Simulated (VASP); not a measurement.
# Al2O3 (Pm) in VASP: notebook, part 3 of 3

VASP 6.6.1. The steps go on from the part before.

## Step 4: Single point, r2SCAN (the part above a cut slid along it)

Contents of POSCAR:

```
Al2O3
1.0
    0.0000000000      0.0000000000     -2.9954281823
   -4.6289548234      0.0000000000      0.0000000000
   -1.1572387058      9.6087998631      0.0000000000
Al O
4 6
Direct
    0.5000000000      0.3561923059      0.9153998761
    0.5000000000      0.3515076941      0.2538001239
    0.0000000000     -0.1034077561      0.7538001239
    0.0000000000      0.8111077561      0.4153998761
    0.5000000000      0.0655532183      0.8072010545
    0.0000000000     -0.1461500000      0.5846000000
    0.0000000000      0.1558462545      0.3072010545
    0.0000000000      0.5518537455      0.8619989455
    0.5000000000      0.6421467817      0.3619989455
    0.5000000000      0.4788500000      0.0846000000
```

Contents of INCAR.step1:

```
PREC = Accurate ; ENCUT = 660
ISMEAR = 0 ; SIGMA = 0.05
LREAL = F ; LASPH = T
NELM = 120 ; NBANDS = 35
GGA = PE ; ALGO = Normal
EDIFF = 1E-5 ; LWAVE = T
LCHARG = F ; GGA_COMPAT = F
```

Contents of INCAR.step2:

```
PREC = Accurate ; ENCUT = 660
EDIFF = 1E-6 ; ISMEAR = 0
SIGMA = 0.05 ; LREAL = F
LASPH = T ; NELM = 120
ALGO = Normal ; ISIF = 2
LWAVE = F ; LCHARG = F
METAGGA = R2SCAN ; LMIXTAU = T
NBANDS = 35 ; ISTART = 1
GGA_COMPAT = F
```

Contents of KPOINTS:

```
regular mesh
0
Gamma
  7 5 3
```

Potentials or basis: VASP PAW PBE potentials, release 64 (Al, O).

Run with:

```sh
$ cat potpaw_PBE.64/Al/POTCAR potpaw_PBE.64/O/POTCAR > POTCAR
$ cp INCAR.step1 INCAR
$ mpirun -np 1 vasp_std > vasp.out
$ cp INCAR.step2 INCAR
$ mpirun -np 1 vasp_std > vasp.out
```

OUTCAR:

```text
PREC = Accurate
   ENCUT = 660
   EDIFF = 1E-6
   ISMEAR = 0
   LREAL = F
   LASPH = T
   NELM = 120
   ISIF = 2
   METAGGA = R2SCAN
   ISTART = 1

 ion  position               nearest neighbor table
   1  0.500  0.356  0.915-   8 1.79   8 1.79  10 1.80   5 1.80   3 3.16   3 3.16   3 3.16   3 3.16
                             2 3.27
   2  0.500  0.352  0.254-  10 1.67   7 1.79   7 1.79   9 1.80   4 3.16   4 3.16   4 3.16   4 3.16
                             1 3.27
   3  0.000  0.897  0.754-   6 1.67   5 1.79   5 1.79   8 1.80   1 3.16   1 3.16   1 3.16   1 3.16
                             4 3.35
   4  0.000  0.811  0.415-   6 1.67   9 1.79   9 1.79   7 1.80   2 3.16   2 3.16   2 3.16   2 3.16
                             3 3.35
   5  0.500  0.066  0.807-   3 1.79   3 1.79   1 1.80
   6  0.000  0.854  0.585-   3 1.67   4 1.67
   7  0.000  0.156  0.307-   2 1.79   2 1.79   4 1.80
   8  0.000  0.552  0.862-   1 1.79   1 1.79   3 1.80
   9  0.500  0.642  0.362-   4 1.79   4 1.79   2 1.80
  10  0.500  0.479  0.085-   2 1.67   1 1.80

  LATTYP: Found a simple monoclinic cell.
 ALAT       =     4.6289548234
 B/A-ratio  =     0.6471068085
 C/A-ratio  =     2.0908035509
 COS(beta)  =    -0.1195712528

  Lattice vectors:

 A1 = (  -4.6289548234,   0.0000000000,   0.0000000000)
 A2 = (   0.0000000000,   0.0000000000,  -2.9954281823)
 A3 = (   1.1572387058,  -9.6087998631,   0.0000000000)

Analysis of symmetry for initial positions (statically):
=====================================================================
 Subroutine PRICEL returns:
 Original cell was already a primitive cell.

 Routine SETGRP: Setting up the symmetry group for a
 simple monoclinic supercell.

 Subroutine GETGRP returns: Found  2 space group operations
 (whereof  2 operations were pure point group operations)
 out of a pool of  4 trial point group operations.

The static configuration has the point symmetry C_1h.

Analysis of symmetry for dynamics (positions and initial velocities):
=====================================================================
 Subroutine PRICEL returns:
 Original cell was already a primitive cell.

 Routine SETGRP: Setting up the symmetry group for a
 simple monoclinic supercell.

 Subroutine GETGRP returns: Found  2 space group operations
 (whereof  2 operations were pure point group operations)
 out of a pool of  4 trial point group operations.

The dynamic configuration has the point symmetry C_1h.

 Subroutine INISYM returns: Found  2 space group operations
 (whereof  2 operations are pure point group operations),
 and found     1 'primitive' translations

----------------------------------------------------------------------------------------

                                     Primitive cell

  volume of cell :     133.2328

  direct lattice vectors                    reciprocal lattice vectors
     0.000000000  0.000000000 -2.995428182     0.000000000  0.000000000 -0.333842088
    -4.628954823  0.000000000  0.000000000    -0.216031488 -0.026017817  0.000000000
    -1.157238706  9.608799863  0.000000000     0.000000000  0.104071269  0.000000000

  length of vectors
[... 52 lines left out ...]

 Following reciprocal coordinates:
            Coordinates               Weight
  0.000000  0.000000  0.000000      1.000000
  0.142857  0.000000  0.000000      2.000000
  0.285714  0.000000  0.000000      2.000000
  0.428571  0.000000  0.000000      2.000000
  0.000000  0.200000 -0.000000      2.000000
  0.142857  0.200000 -0.000000      4.000000
[... 16 lines left out ...]
  0.285714  0.400000  0.333333      4.000000
  0.428571  0.400000  0.333333      4.000000
 [... further k-points ...]
   k-points           NKPTS =     32   k-points in BZ     NKDIM =     32   number of bands    NBANDS=     35
   number of dos      NEDOS =    301   number of ions     NIONS =     10
   total plane-waves  NPLWV =  94080
   dimension x,y,z NGX =    28 NGY =   40 NGZ =   84
   dimension x,y,z NGXF=    56 NGYF=   80 NGZF=  168
   ions per type =               4   6
   NGX,Y,Z   is equivalent  to a cutoff of  15.54, 14.37, 14.43 a.u.
   NGXF,Y,Z  is equivalent  to a cutoff of  31.08, 28.73, 28.86 a.u.
 SYSTEM =  unknown system
   PREC   = accura    normal or accurate (medium, high low for compatibility)
   ISTART =      1    job   : 0-new  1-cont  2-samecut
   ICHARG =      0    charge: 1-file 2-atom 10-const
   ISPIN  =      1    spin polarized calculation?
   LNONCOLLINEAR =      F non collinear calculations
   LSORBIT =      F    spin-orbit coupling
   LASPH  =      T    aspherical Exc in radial PAW
   ENCUT  =  660.0 eV  48.51 Ry    6.96 a.u.   6.27  9.70 20.27*2*pi/ulx,y,z
   NELM   =    120;   NELMIN=  2; NELMDL=  0     # of ELM steps
   EDIFF  = 0.1E-05   stopping-criterion for ELM
   LREAL  =      F    real-space projection
[... 7 lines left out ...]
   TEBEG  =    0.0;   TEEND  =   0.0 temperature during run
   PSTRESS=    0.0 pullay stress
   NELECT =      48.0000    total number of electrons
   NUPDOWN=      -1.0000    fix difference up-down
   EMIN   =  10.00;   EMAX   =-10.00  energy-range for DOS
   EFERMI =   0.00;   METHOD = LEGACY
   ISMEAR =     0;   SIGMA  =   0.05  broadening in eV -4-tet -1-fermi 0-gaus
   EFERMI_NEDOS =   21; number of points for ismear=-14 and -15
   IALGO  =     38    algorithm
   IMIX   =      4    mixing-type and parameters
     AMIX     =   0.40;   BMIX     =  1.00
     AMIX_MAG =   1.60;   BMIX_MAG =  1.00
  volume/ion in A,a.u.               =      13.32        89.91
  Fermi-wavevector in a.u.,A,eV,Ry     =   1.164890  2.201323 18.462680  1.356969
  Thomas-Fermi vector in A             =   2.301422
   LORBIT       =      0    0 simple, 1 ext, 2 COOP (PROOUT), +10 PAW based schemes
   METAGGA = R2SCAN    functional components
   LHFCALC =     F    Hartree Fock is set to
   AEXX    =    0.0000 exact exchange contribution
   IVDW    =     0    specifies the selected vdW correction
   LEPSILON=     F    determine dielectric tensor
   LRPA    =     F    only Hartree local field effects (RPA)
 non-spin polarized calculation
 Gauss-broadening in eV      SIGMA  =   0.05
  energy-cutoff  :      660.00
  volume of cell :      133.23
 maximum number of plane-waves:      5153
 NGX is ok and might be reduce to    28
   NGX = 13   NGY = 19   NGZ = 41

 number of electron      48.0000001 magnetization

 Free energy of the ion-electron system (eV)
  ---------------------------------------------------
  ext. energy  EPLUGINS =         0.00000000
  ---------------------------------------------------
  free energy    TOTEN  =       -93.90515388 eV

  energy without entropy =      -93.90515388  energy(sigma->0) =      -93.90515388

 E-fermi :   2.7494     XC(G=0):  -9.4020

 val. band max:        2.4517614242   @ k =   0.0000   0.4000   0.3333
 cond. band min:       5.2853467489   @ k =   0.0000   0.0000   0.0000
 fundamental gap:      2.8335853247
 Fermi energy:         2.7493555448

 k-point     1 :       0.0000    0.0000    0.0000
  band No.  band energies     occupation
      1     -18.4941      2.00000
      2     -18.1978      2.00000
      3     -17.0794      2.00000
      4     -17.0166      2.00000
      5     -15.6464      2.00000
      6     -15.0604      2.00000
[... 901 lines left out ...]
     34      12.8254      0.00000
     35      13.5914      0.00000

 [... further k-points ...]

------------------------ aborting loop because EDIFF is reached ----------------------------------------

  FORCE on cell =-STRESS in cart. coord.  units (eV):
  Direction    XX          YY          ZZ          XY          YZ          ZX
  --------------------------------------------------------------------------------------
  -------------------------------------------------------------------------------------
  Total       -3.1721007     -1.0797859      1.9556026      2.7163174      0.0000000      0.0000000
  in kB      -38.1457840    -12.9848591     23.5169066     32.6648068      0.0000000      0.0000000
  external PRESSURE =      -9.2045789 kB  Pullay stress =       0.0000000 kB

 VOLUME and BASIS-vectors are now :
 -----------------------------------------------------------------------------
  energy-cutoff  :      660.00
  volume of cell :      133.23
      direct lattice vectors                 reciprocal lattice vectors
     0.000000000  0.000000000 -2.995428182     0.000000000  0.000000000 -0.333842088
    -4.628954823  0.000000000  0.000000000    -0.216031488 -0.026017817  0.000000000
    -1.157238706  9.608799863  0.000000000     0.000000000  0.104071269  0.000000000

 POSITION                                       TOTAL-FORCE (eV/Angst)
 -----------------------------------------------------------------------------------
     -2.70813      8.79589     -1.49771        -2.835234      1.252497      0.000000
     -1.92082      2.43871     -1.49771         0.004118      0.228240      0.000000
     -5.02261      7.24311      0.00000         0.751672      0.061992      0.000000
     -4.23530      3.99149      0.00000        -0.022693     -0.198494      0.000000
     -1.23757      7.75623     -1.49771        -0.348908      0.927556      0.000000
     -4.62895      5.61730      0.00000        -0.144364      0.126151      0.000000
     -1.07691      2.95183      0.00000         0.147619      0.220128      0.000000
     -3.55204      8.28278      0.00000         0.593128     -1.423269      0.000000
     -3.39139      3.47838     -1.49771        -0.026291      0.016302      0.000000
     -2.31448      0.81290     -1.49771         1.880953     -1.211101      0.000000
 -----------------------------------------------------------------------------------
    total drift:                                0.000081      0.000464     -0.000000

  FREE ENERGIE OF THE ION-ELECTRON SYSTEM (eV)
  ---------------------------------------------------
  free  energy   TOTEN  =       -93.9051538779 eV

  energy  without entropy=      -93.9051538779  energy(sigma->0) =      -93.90515388
```

It took 16 min on 1 thread of Oxide Virtual Turin-like, shared host; peak memory 0.38 GiB.

Results:

| Quantity | Value |
| --- | --- |
| Free energy | -93.9052 eV |
| Pressure | -0.9 GPa |
| Largest force | 3.100 eV/Å |
| Band gap on the k mesh | 2.83 eV |

Forces in eV/Å, atoms in the order of the input:
```
Al  -2.835  1.252  0.000
Al   0.004  0.228  0.000
Al   0.752  0.062  0.000
Al  -0.023 -0.198  0.000
O   -0.349  0.928  0.000
O   -0.144  0.126  0.000
O    0.148  0.220  0.000
O    0.593 -1.423  0.000
O   -0.026  0.016  0.000
O    1.881 -1.211  0.000
```

Levels at points of the mesh, in eV from the valence-band top:
| k point | band 21 | band 22 | band 23 | band 24 | band 25 | band 26 | band 27 | band 28 |
| --- | --- | --- | --- | --- | --- | --- | --- | --- |
| (0.00, 0.00, 0.00) | -1.83 | -1.07 | -0.65 | 0.00 | 2.83 | 4.97 | 5.77 | 6.94 |

Caveat: the cell differs from its parent crystal (the part above a cut slid along it); the stress differs along the axes, from -4 to 2 GPa; the PAW data sets were made with another functional, which shifts forces and pressure a little. A k mesh can miss the band edges.

## Step 5: Single point, r2SCAN (the part above a cut slid along it)

Contents of POSCAR:

```
Al2O3
1.0
    0.0000000000      0.0000000000     -2.9954281823
   -4.6289548234      0.0000000000      0.0000000000
   -1.9288854749      9.6087998631      0.0000000000
Al O
4 6
Direct
    0.5000000000      0.2035951465      0.9153998761
    0.5000000000      0.3091992135      0.2538001239
    0.0000000000     -0.2290662367      0.7538001239
    0.0000000000      0.7418605967      0.4153998761
    0.5000000000     -0.0690071975      0.8072010545
    0.0000000000     -0.2436028200      0.5846000000
    0.0000000000      0.1046358387      0.3072010545
    0.0000000000      0.4081585213      0.8619989455
    0.5000000000      0.5818015575      0.3619989455
    0.5000000000      0.4647471800      0.0846000000
```

INCAR.step1 is that of step 4.

Changes to INCAR.step2 since step 4:

```diff
@@ -5,4 +5,5 @@
 ALGO = Normal ; ISIF = 2
-LWAVE = F ; LCHARG = F
+LWAVE = F ; LCHARG = T
 METAGGA = R2SCAN ; LMIXTAU = T
+LELF = T ; LVHAR = T
 NBANDS = 35 ; ISTART = 1
```

KPOINTS is that of step 4.

Run with:

```sh
$ cat potpaw_PBE.64/Al/POTCAR potpaw_PBE.64/O/POTCAR > POTCAR
$ cp INCAR.step1 INCAR
$ mpirun -np 1 vasp_std > vasp.out
$ cp INCAR.step2 INCAR
$ mpirun -np 1 vasp_std > vasp.out
```

It took 17 min on 1 thread of Oxide Virtual Turin-like, shared host; peak memory 0.38 GiB.

The run converged. Its results:

* Free energy: -92.0014 eV
* Pressure: -2.8 GPa
* Largest force: 3.796 eV/Å
* Band gap on the k mesh: 0.67 eV (least direct gap 0.68 eV)

Forces on the atoms (eV/Å):
```
Al  -3.614  1.162  0.000
Al  -0.036  0.074  0.000
Al   0.528  0.013  0.000
Al  -0.003 -0.486  0.000
O   -0.574  0.852  0.000
O   -0.141  0.441  0.000
O    0.339  0.463  0.000
O    1.468 -0.805  0.000
O   -0.129  0.222  0.000
O    2.162 -1.936  0.000
```

Stress tensor (GPa, compression positive):
```
-8.72  4.02  0.00
 4.02 -2.46  0.00
 0.00  0.00  2.67
```

Levels at points of the mesh, in eV from the valence-band top:
```csv
k point,band 22,band 23,band 24,band 25,band 26,band 27
"(0.00, 0.00, 0.00)",-1.85,-1.66,-0.01,0.67,3.81,4.52
```

Caveat: the cell differs from its parent crystal (the part above a cut slid along it); the stress differs along the axes, from -9 to 3 GPa; semilocal functionals underestimate gaps, and a narrow one can read as zero; the PAW data sets were made with another functional, which shifts forces and pressure a little.

## Step 6: Overview

| cell | gap on the mesh (eV) | pressure (GPa) | largest force (eV/Å) |
| --- | --- | --- | --- |
| a = 2.995, b = 4.629, c = 10.354 Å, angles 68.1, 90.0, 90.0°, 10 atoms | 2.70 | -3.8 | 4.01 |
| a = 2.995, b = 4.629, c = 9.617 Å, angles 87.7, 90.0, 90.0°, 10 atoms | 4.12 | 1.1 | 1.83 |
| a = 2.995, b = 4.629, c = 9.678 Å, angles 83.1, 90.0, 90.0°, 10 atoms | 2.83 | -0.9 | 3.10 |
| a = 2.995, b = 4.629, c = 9.800 Å, angles 78.6, 90.0, 90.0°, 10 atoms | 0.67 | -2.8 | 3.80 |

Alike in all rows: task single point; level r2SCAN; potentials or basis VASP PAW PBE potentials, release 64 (Al, O); no spin polarisation; k mesh 7 × 5 × 3; cutoff (eV) 660; smearing gaussian 0.05 eV.

Caveats: the PAW data sets were made with another functional, which shifts forces and pressure a little; the cell stands under tension (at least some runs); the stress differs along the axes, from -4 to 2 GPa (at least some runs); the stress differs along the axes, from -9 to 3 GPa (at least some runs); semilocal functionals underestimate gaps, and a narrow one can read as zero (at least some runs).

Absolute energies hang on the potentials; compare differences alone.
